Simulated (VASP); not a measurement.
Set up this calculation in VASP 6.6.1, as the native input.

- Task: single point
- Functional: PBE
- Potentials or basis: VASP PAW PBE potentials, release 64 (Ba_sv, Y_sv)
- Cutoff: 520 eV
- k mesh: 4 × 4 × 4
- Occupations: gaussian, width 0.1 eV
- Spin: no spin polarisation
- Dipole correction: no
- Further INCAR settings: ALGO = Normal; EDIFF = 1e-07; NBANDS = 29

The structure of BaY lies in POSCAR:

```
BaY
1.0
    2.2932885244     -6.0508727621      0.0000000000
    2.2932885244      6.0508727621      0.0000000000
    0.0000000000      0.0000000000      4.5555866634
Ba Y
2 2
Direct
    0.8540000000      0.1460000000      0.7500000000
    0.1460000000      0.8540000000      0.2500000000
    0.5500000000      0.4500000000      0.7500000000
    0.4500000000      0.5500000000      0.2500000000
```

These files were run (other wordings do the same):

INCAR

```
ALGO = Normal
EDIFF = 1E-7
ENCUT = 520
GGA = PE
ISIF = 2
ISMEAR = 0
LASPH = T
LCHARG = F
LREAL = F
LWAVE = F
NBANDS = 29
NELM = 80
PREC = Accurate
SIGMA = 0.1
```

KPOINTS

```
k-points
0
Gamma
  4 4 4
```

Potentials or basis: VASP PAW PBE potentials, release 64 (Ba_sv, Y_sv).

The run is started by

```bash
$ cat potpaw_PBE.64/Ba_sv/POTCAR potpaw_PBE.64/Y_sv/POTCAR > POTCAR
$ mpirun -np 1 vasp_std > vasp.out
```

Results of the run:

The pressure is 14.0 GPa. The largest force is 2.560 eV/Å. The band gap on the k mesh is zero (bands 21 and 22 overlap by 0.72 eV).

Caveat: the k points lie up to 0.37 Å⁻¹ apart, too coarse for converged energies and pressures of a metal; spin-orbit coupling is left out, which moves the levels of the heavy elements; forces of over 1 eV/Å act on the atoms, so gaps and moduli don't describe the material at rest.

It took 42 s on 1 thread of Intel(R) Xeon(R) 6975P-C (Granite Rapids), with other jobs on the host, peak memory 0.31 GiB.
